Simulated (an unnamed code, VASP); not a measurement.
## Ni in VASP and in the unnamed code

Contents of INCAR:

```
SYSTEM = Ni
ALGO = Normal
EDIFF = 1E-6
EDIFFG = -0.01
ENCUT = 600
GGA = RE
IBRION = 2
ISIF = 3
ISMEAR = -1
ISPIN = 2
IVDW = 12
LASPH = .TRUE.
LCHARG = .FALSE.
LMAXMIX = 4
LORBIT = 11
LREAL = .FALSE.
LWAVE = .FALSE.
MAGMOM = 1.5
NELM = 150
NSW = 80
PREC = Accurate
SIGMA = 0.05
```

Contents of KPOINTS:

```
k-points
0
G
  15 15 15
  0 0 0
```

Contents of POSCAR:

```
Ni
1.0
    0.0000000000      1.7619350000      1.7619350000
    1.7619350000      0.0000000000      1.7619350000
    1.7619350000      1.7619350000      0.0000000000
Ni
1
Direct
    0.0000000000      0.0000000000      0.0000000000
```

Input for the unnamed code:

```yaml
crystal:
  lattice:
    - [0.0, 1.761935, 1.761935]
    - [1.761935, 0.0, 1.761935]
    - [1.761935, 1.761935, 0.0]
  atoms:
    - { symbol: Ni, position: [0.0, 0.0, 0.0], spin: 1.5 }
kpoints:
  mp_grid:
    grid: [15, 15, 15]
    shift: [0.0, 0.0, 0.0]
hamiltonian:
  xc: revpbe
  dispersion: d3bj
magnetization:
  spin_polarized: true
scf:
  convergence:
    dr2_threshold: 1.0e-10
  occupations:
    method: fermi_dirac
    width: 0.05
relax:
  f_tol: 0.01
  cell: {}
```

Alike in both runs: task relaxation of cell and atoms; functional revPBE; dispersion D3(BJ); k mesh 15 × 15 × 15; occupations fermi-dirac, width 0.05 eV; collinear spin.

|  | VASP | unnamed code |
| --- | --- | --- |
| version | VASP 6.6.1 | unnamed code |
| potentials or method | VASP PAW PBE potentials, release 64 (Ni), cutoff 600 eV | plane waves, PAW |
| valence electrons in the cell | 10 | 18 |

|  | VASP | unnamed code | unnamed code less VASP |
| --- | --- | --- | --- |
| net moment per atom (μB) | 0.64 | 0.65 | +0.014 |
| size of the moment on the site where the two differ most (μB) | 0.65 | 0.69 | +0.046 |
| relaxed volume (Å³/atom) | 10.38 | 10.39 | +0.008 |
| relaxed length of the cell vector where the two differ most in proportion (Å) | 2.449 | 2.449 | +0.0006 |

VASP's potentials were made for PBE, not for revPBE. Site moments also hang on the region over which each program counts them. VASP's potentials hold 10 valence electrons a cell and the unnamed code's 18, so a difference there can come from the potentials and not from the codes.
